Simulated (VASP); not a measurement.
Wanted: the native input for a VASP 6.6.1 run.

- Task: single point
- Functional: PBE
- Potentials or basis: VASP PAW PBE potentials, release 64 (La, Tl_d)
- Cutoff: 500 eV
- k mesh: 7 × 7 × 5
- Occupations: fermi-dirac, width 0.0653 eV
- Spin: no spin polarisation
- Dipole correction: no
- Further INCAR settings: ALGO = Normal; EDIFF = 1e-06; NBANDS = 44

The structure of La2Tl lies in POSCAR:

```
La2Tl
1.0
    5.5765238956      0.0000000000      0.0000000000
   -2.7882619478      4.8294113584      0.0000000000
    0.0000000000      0.0000000000      6.9579190000
La Tl
4 2
Direct
    0.0000000000      0.0000000000      0.0000000000
    0.0000000000      0.0000000000      0.5000000000
    0.3333333333      0.6666666667      0.7500000000
    0.6666666667      0.3333333333      0.2500000000
    0.3333333333      0.6666666667      0.2500000000
    0.6666666667      0.3333333333      0.7500000000
```

The input as run:

INCAR

```
  PREC = Accurate
  ENCUT = 500
  EDIFF = 1E-6
  ISMEAR = -1
  SIGMA = 0.0653
  LREAL = False
  LASPH = True
  NELM = 200
  ALGO = Normal
  ISIF = 2
  LWAVE = False
  LCHARG = False
  GGA = PE
  NBANDS = 44
  GGA_COMPAT = False
  LMAXMIX = 6
```

KPOINTS

```
Automatic mesh
0
Gamma
  7 7 5
```

Potentials or basis: VASP PAW PBE potentials, release 64 (La, Tl_d).

The run is started by

```bash
$ cat potpaw_PBE.64/La/POTCAR potpaw_PBE.64/Tl_d/POTCAR > POTCAR
$ mpirun -np 1 vasp_std > vasp.out
```

It gave:

```json
{
 "Pressure": "2.6 GPa",
 "Band gap on the k mesh": "zero (bands 35 and 36 overlap by 0.74 eV)"
}
```

Caveat: spin-orbit coupling is left out, which moves the levels of the heavy elements.

Wall time 4.1 min on 1 thread of Intel Xeon 8481C, on a shared host, peak memory 0.4 GiB.
